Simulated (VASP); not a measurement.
# CdPtC4N4 (P1) in VASP: single point with PBE

Aim: the single point of CdPtC4N4 with PBE.

Everything below comes from runs of VASP 6.6.1. Logs are shortened: lines on timing, memory, paths and dates and some standing lists are left out, and cuts for length are marked.

### Step 1. The cell of the first run

The typed cell holds 10 atoms: a = 5.161 Å, b = 7.479 Å, c = 7.494 Å, α = 89.96°, β = 86.41°, γ = 88.38°.

### Step 2. Single point, PBE

INCAR

```
PREC = Accurate ; ENCUT = 520
EDIFF = 1E-6 ; ISMEAR = 0
SIGMA = 0.1 ; LREAL = False
LASPH = True ; NELM = 100
ALGO = Normal ; ISIF = 2
LWAVE = False ; LCHARG = False
GGA = PE ; NBANDS = 40
```

KPOINTS

```
Automatic mesh
0
Gamma
  4 4 4
```

POSCAR

```
CdPtC4N4
1.0
    5.1609445473      0.0000000000      0.0000000000
    0.2112553299      7.4755444201      0.0000000000
    0.4688858525     -0.0075417082      7.4795987475
Cd Pt C N
1 1 4 4
Direct
    0.9998253705      0.5007095780      0.5003318305
    0.0001917278      0.9993855596      0.9997135466
    0.0259241440      0.1855622391      0.1849043940
    0.0349262948      0.8125588770      0.8119753845
    0.9713921103      0.1867991582      0.8148403993
    0.9681262746      0.8138901353      0.1877225074
    0.0678959946      0.2931281059      0.2912273015
    0.0815646557      0.7041387285      0.7017810054
    0.9275636310      0.2963315862      0.7090630454
    0.9225897968      0.7074960323      0.2984405854
```

Potentials or basis: VASP PAW PBE potentials, release 64 (Cd, Pt, C, N).

The run is started by

```bash
$ cat potpaw_PBE.64/Cd/POTCAR potpaw_PBE.64/Pt/POTCAR potpaw_PBE.64/C/POTCAR potpaw_PBE.64/N/POTCAR > POTCAR
$ mpirun -np 1 vasp_std > vasp.out
```

OUTCAR:

```text
PREC = Accurate
   ENCUT = 520
   EDIFF = 1E-6
   ISMEAR = 0
   LREAL = False
   LASPH = True
   NELM = 100
   ISIF = 2
   GGA = PE

 ion  position               nearest neighbor table
   1  1.000  0.501  0.500-  10 2.21   9 2.21   8 2.21   7 2.21
   2  0.000  0.999  1.000-   5 1.98   6 1.98   3 1.98   4 1.98
   3  0.026  0.186  0.185-   7 1.17   2 1.98
   4  0.035  0.813  0.812-   8 1.17   2 1.98
   5  0.971  0.187  0.815-   9 1.17   2 1.98
   6  0.968  0.814  0.188-  10 1.17   2 1.98
   7  0.068  0.293  0.291-   3 1.17   1 2.21
   8  0.082  0.704  0.702-   4 1.17   1 2.21
   9  0.928  0.296  0.709-   5 1.17   1 2.21
  10  0.923  0.707  0.298-   6 1.17   1 2.21

  LATTYP: Found a triclinic cell.
 ALAT       =     5.1609445473
 B/A-ratio  =     1.4521150092
 C/A-ratio  =     1.4490620357
 COS(alpha) =     0.0007614475
 COS(beta)  =     0.0282482471
 COS(gamma) =     0.0625657885

  Lattice vectors:

 A1 = (  -5.1609445473,   0.0000000000,   0.0000000000)
 A2 = (  -0.4688858525,   0.0075417082,  -7.4795987475)
 A3 = (  -0.2112553299,  -7.4755444201,   0.0000000000)

Analysis of symmetry for initial positions (statically):
=====================================================================
 Subroutine PRICEL returns:
 Original cell was already a primitive cell.

 Routine SETGRP: Setting up the symmetry group for a
 triclinic supercell.

 Subroutine GETGRP returns: Found  1 space group operations
 (whereof  1 operations were pure point group operations)
 out of a pool of  2 trial point group operations.

The static configuration has the point symmetry C_1 .

Analysis of symmetry for dynamics (positions and initial velocities):
=====================================================================
 Subroutine PRICEL returns:
 Original cell was already a primitive cell.

 Routine SETGRP: Setting up the symmetry group for a
 triclinic supercell.

 Subroutine GETGRP returns: Found  1 space group operations
 (whereof  1 operations were pure point group operations)
 out of a pool of  2 trial point group operations.

The dynamic configuration has the point symmetry C_1 .

 Subroutine INISYM returns: Found  1 space group operations
 (whereof  1 operations are pure point group operations),
 and found     1 'primitive' translations

----------------------------------------------------------------------------------------

                                     Primitive cell

  volume of cell :     288.5694

  direct lattice vectors                    reciprocal lattice vectors
     5.160944547  0.000000000  0.000000000     0.193762981 -0.005475650 -0.012152258
     0.211255330  7.475544420  0.000000000     0.000000000  0.133769521  0.000134880
     0.468885852 -0.007541708  7.479598747     0.000000000  0.000000000  0.133697012

  length of vectors
     5.160944547  7.478528812  7.494285039     0.194220887  0.133769589  0.133697012

  position of ions in fractional coordinates (direct lattice)
     0.999825370  0.500709578  0.500331831
     0.000191728  0.999385560  0.999713547
     0.025924144  0.185562239  0.184904394
     0.034926295  0.812558877  0.811975385
     0.971392110  0.186799158  0.814840399
     0.968126275  0.813890135  0.187722507
     0.067895995  0.293128106  0.291227302
     0.081564656  0.704138728  0.701781005
     0.927563631  0.296331586  0.709063045
     0.922589797  0.707496032  0.298440585

  ion indices of the primitive-cell ions
   primitive index   ion index
                 1           1
                 2           2
                 3           3
                 4           4
                 5           5
                 6           6
                 7           7
                 8           8
                 9           9
                10          10

----------------------------------------------------------------------------------------

 KPOINTS: Automatic mesh

Automatic generation of k-mesh.
 Grid dimensions read from file:
 generate k-points for:    4    4    4

 Generating k-lattice:

  Cartesian coordinates                     Fractional coordinates (reciprocal lattice)
     0.048440745 -0.001368912 -0.003038065     0.250000000  0.000000000  0.000000000
     0.000000000  0.033442380  0.000033720     0.000000000  0.250000000  0.000000000
     0.000000000  0.000000000  0.033424253     0.000000000  0.000000000  0.250000000

  Length of vectors
     0.048555222  0.033442397  0.033424253

  Shift w.r.t. Gamma in fractional coordinates (k-lattice)
     0.000000000  0.000000000  0.000000000

 Subroutine IBZKPT returns following result:
 ===========================================

 Found     36 irreducible k-points:

 Following reciprocal coordinates:
            Coordinates               Weight
  0.000000  0.000000  0.000000      1.000000
  0.250000  0.000000  0.000000      2.000000
  0.500000  0.000000  0.000000      1.000000
  0.000000  0.250000 -0.000000      2.000000
  0.250000  0.250000  0.000000      2.000000
  0.500000  0.250000  0.000000      2.000000
[... 16 lines left out ...]
  0.000000 -0.250000  0.250000      2.000000
  0.250000 -0.250000  0.250000      2.000000
 [... further k-points ...]
   k-points           NKPTS =     36   k-points in BZ     NKDIM =     36   number of bands    NBANDS=     40
   number of dos      NEDOS =    301   number of ions     NIONS =     10
   total plane-waves  NPLWV = 125440
   dimension x,y,z NGX =    40 NGY =   56 NGZ =   56
   dimension x,y,z NGXF=    80 NGYF=  112 NGZF=  112
   ions per type =               1   1   4   4
   NGX,Y,Z   is equivalent  to a cutoff of  12.88, 12.45, 12.42 a.u.
   NGXF,Y,Z  is equivalent  to a cutoff of  25.77, 24.90, 24.84 a.u.
 SYSTEM =  unknown system
   PREC   = accura    normal or accurate (medium, high low for compatibility)
   ISTART =      0    job   : 0-new  1-cont  2-samecut
   ICHARG =      2    charge: 1-file 2-atom 10-const
   ISPIN  =      1    spin polarized calculation?
   LNONCOLLINEAR =      F non collinear calculations
   LSORBIT =      F    spin-orbit coupling
   LASPH  =      T    aspherical Exc in radial PAW
   ENCUT  =  520.0 eV  38.22 Ry    6.18 a.u.   9.60 13.91 13.93*2*pi/ulx,y,z
   NELM   =    100;   NELMIN=  2; NELMDL= -5     # of ELM steps
   EDIFF  = 0.1E-05   stopping-criterion for ELM
   LREAL  =      F    real-space projection
   EDIFFG = 0.1E-04   stopping-criterion for IOM
   NSW    =      0    number of steps for IOM
   IBRION =     -1    ionic relax: 0-MD 1-quasi-New 2-CG
   NFREE  =      0    steps in history (QN), initial steepest desc. (CG)
   ISIF   =      2    stress and relaxation
   ISYM   =      2    0-nonsym 1-usesym 2-fastsym
   POTIM  = 0.5000    time-step for ionic-motion
   TEBEG  =    0.0;   TEEND  =   0.0 temperature during run
   PSTRESS=    0.0 pullay stress
   NELECT =      58.0000    total number of electrons
   NUPDOWN=      -1.0000    fix difference up-down
   EMIN   =  10.00;   EMAX   =-10.00  energy-range for DOS
   EFERMI =   0.00;   METHOD = LEGACY
   ISMEAR =     0;   SIGMA  =   0.10  broadening in eV -4-tet -1-fermi 0-gaus
   EFERMI_NEDOS =   21; number of points for ismear=-14 and -15
   IALGO  =     38    algorithm
   IMIX   =      4    mixing-type and parameters
     AMIX     =   0.40;   BMIX     =  1.00
     AMIX_MAG =   1.60;   BMIX_MAG =  1.00
  volume/ion in A,a.u.               =      28.86       194.74
  Fermi-wavevector in a.u.,A,eV,Ry     =   0.958961  1.812173 12.511989  0.919605
  Thomas-Fermi vector in A             =   2.088114
   LORBIT       =      0    0 simple, 1 ext, 2 COOP (PROOUT), +10 PAW based schemes
   GGA     = PE    functional components
   LHFCALC =     F    Hartree Fock is set to
   AEXX    =    0.0000 exact exchange contribution
   IVDW    =     0    specifies the selected vdW correction
   LEPSILON=     F    determine dielectric tensor
   LRPA    =     F    only Hartree local field effects (RPA)
 non-spin polarized calculation
 Gauss-broadening in eV      SIGMA  =   0.10
  energy-cutoff  :      520.00
  volume of cell :      288.57
 maximum number of plane-waves:      7793
 NGX is ok and might be reduce to    40

 number of electron      57.9999999 magnetization

 Free energy of the ion-electron system (eV)
  ---------------------------------------------------
  ext. energy  EPLUGINS =         0.00000000
  ---------------------------------------------------
  free energy    TOTEN  =       -74.58393740 eV

  energy without entropy =      -74.58393740  energy(sigma->0) =      -74.58393740

 E-fermi :  -3.0147     XC(G=0):  -5.9508

 val. band max:       -3.4534121559   @ k =   0.5000   0.5000   0.5000
 cond. band min:       0.1795955534   @ k =   0.5000   0.5000   0.5000
 fundamental gap:      3.6330077092
 Fermi energy:        -3.0147460818

 k-point     1 :       0.0000    0.0000    0.0000
  band No.  band energies     occupation
      1     -19.7056      2.00000
      2     -19.5873      2.00000
      3     -19.5816      2.00000
      4     -19.5561      2.00000
      5     -11.3872      2.00000
      6     -11.1617      2.00000
[... 32 lines left out ...]
     39       3.9041      0.00000
     40       4.3291      0.00000

 k-point     2 :       0.2500    0.0000    0.0000
  band No.  band energies     occupation
      1     -19.7045      2.00000
      2     -19.5865      2.00000
      3     -19.5809      2.00000
      4     -19.5557      2.00000
      5     -11.3833      2.00000
      6     -11.1617      2.00000
[... 32 lines left out ...]
     39       3.6009      0.00000
     40       4.2641      0.00000

 k-point     3 :       0.5000    0.0000    0.0000
  band No.  band energies     occupation
      1     -19.7034      2.00000
      2     -19.5858      2.00000
      3     -19.5801      2.00000
      4     -19.5552      2.00000
      5     -11.3793      2.00000
      6     -11.1617      2.00000
[... 32 lines left out ...]
     39       3.3812      0.00000
     40       4.1933      0.00000

 k-point     4 :       0.0000    0.2500   -0.0000
  band No.  band energies     occupation
      1     -19.6885      2.00000
      2     -19.6021      2.00000
      3     -19.5809      2.00000
      4     -19.5601      2.00000
      5     -11.2792      2.00000
      6     -11.1083      2.00000
[... 32 lines left out ...]
     39       3.8371      0.00000
     40       4.0347      0.00000
[... 772 lines left out ...]
     39       3.6033      0.00000
     40       3.9959      0.00000

 k-point    23 :       0.0000   -0.2500    0.2500
  band No.  band energies     occupation
      1     -19.6739      2.00000
      2     -19.6106      2.00000
      3     -19.5823      2.00000
      4     -19.5656      2.00000
      5     -11.3468      2.00000
      6     -10.9153      2.00000
[... 32 lines left out ...]
     39       3.7908      0.00000
     40       3.8681      0.00000

 k-point    24 :       0.2500   -0.2500    0.2500
  band No.  band energies     occupation
      1     -19.6729      2.00000
      2     -19.6098      2.00000
      3     -19.5816      2.00000
      4     -19.5650      2.00000
      5     -11.3441      2.00000
      6     -10.9142      2.00000
[... 32 lines left out ...]
     39       3.8311      0.00000
     40       3.9493      0.00000

 [... further k-points ...]

------------------------ aborting loop because EDIFF is reached ----------------------------------------

  FORCE on cell =-STRESS in cart. coord.  units (eV):
  Direction    XX          YY          ZZ          XY          YZ          ZX
  --------------------------------------------------------------------------------------
  -------------------------------------------------------------------------------------
  Total        0.0040537      0.9111754      0.8672026      0.0347716     -0.0588057      0.0813263
  in kB        0.0225065      5.0589716      4.8148284      0.1930568     -0.3264976      0.4515351
  external PRESSURE =       3.2987688 kB  Pullay stress =       0.0000000 kB

 VOLUME and BASIS-vectors are now :
 -----------------------------------------------------------------------------
  energy-cutoff  :      520.00
  volume of cell :      288.57
      direct lattice vectors                 reciprocal lattice vectors
     5.160944547  0.000000000  0.000000000     0.193762981 -0.005475650 -0.012152258
     0.211255330  7.475544420  0.000000000     0.000000000  0.133769521  0.000134880
     0.468885852 -0.007541708  7.479598747     0.000000000  0.000000000  0.133697012

 POSITION                                       TOTAL-FORCE (eV/Angst)
 -----------------------------------------------------------------------------------
      5.50042      3.73930      3.74228         0.000239     -0.000900     -0.000083
      0.68087      7.46341      7.47746        -0.000064     -0.000166     -0.000680
      0.25969      1.38578      1.38301        -0.093673     -0.289209     -0.287689
      0.73263      6.06820      6.07325        -0.049657      0.289472      0.294750
      5.43483      1.39028      6.09468         0.080776     -0.293717      0.286056
      5.25641      6.08286      1.40409         0.063680      0.285940     -0.295999
      0.54888      2.18910      2.17826         0.100775      0.224533      0.222323
      0.89876      5.25853      5.24904         0.065987     -0.225718     -0.230706
      5.18218      2.20989      5.30351        -0.090658      0.229244     -0.219270
      5.05083      5.28667      2.23222        -0.077406     -0.219479      0.231299
 -----------------------------------------------------------------------------------
    total drift:                               -0.000159      0.000071     -0.000233

  FREE ENERGIE OF THE ION-ELECTRON SYSTEM (eV)
  ---------------------------------------------------
  free  energy   TOTEN  =       -74.5839373974 eV

  energy  without entropy=      -74.5839373974  energy(sigma->0) =      -74.58393740
```

Run time: 7.9 min. Hardware: 1 thread of Intel Xeon Platinum 8488C (Sapphire Rapids), shared host; peak memory 0.61 GiB.

Results:

- Free energy: -74.5839 eV
- Pressure: 0.3 GPa
- Largest force: 0.419 eV/Å
- Band gap on the k mesh: 3.63 eV

Forces on the atoms (eV/Å):
```
Cd   0.000 -0.001  0.000
Pt   0.000  0.000 -0.001
C   -0.094 -0.289 -0.288
C   -0.050  0.289  0.295
C    0.081 -0.294  0.286
C    0.064  0.286 -0.296
N    0.101  0.225  0.222
N    0.066 -0.226 -0.231
N   -0.091  0.229 -0.219
N   -0.077 -0.219  0.231
```

Levels at points of the mesh, in eV from the valence-band top:
```
           k point  band 26  band 27  band 28  band 29  band 30  band 31  band 32  band 33
(0.00, 0.00, 0.00)    -0.86    -0.44    -0.44    -0.28     4.32     4.80     5.75     5.82
(0.50, 0.00, 0.00)    -0.85    -0.45    -0.45    -0.07     3.67     5.18     5.28     5.81
(0.00, 0.50, 0.00)    -0.74    -0.45    -0.42    -0.26     4.41     4.93     5.72     5.81
(0.50, 0.50, 0.00)    -0.74    -0.45    -0.44    -0.05     3.86     4.97     5.38     5.84
(0.00, 0.00, 0.50)    -0.75    -0.45    -0.42    -0.26     4.41     4.93     5.72     5.80
(0.50, 0.00, 0.50)    -0.74    -0.45    -0.44    -0.05     3.86     4.97     5.38     5.83
(0.00, 0.50, 0.50)    -0.54    -0.46    -0.46    -0.21     3.98     4.85     5.70     5.87
(0.50, 0.50, 0.50)    -0.54    -0.48    -0.48     0.00     3.63     4.72     5.30     5.87
```

Caveat: spin-orbit coupling is left out, which moves the levels of the heavy elements.
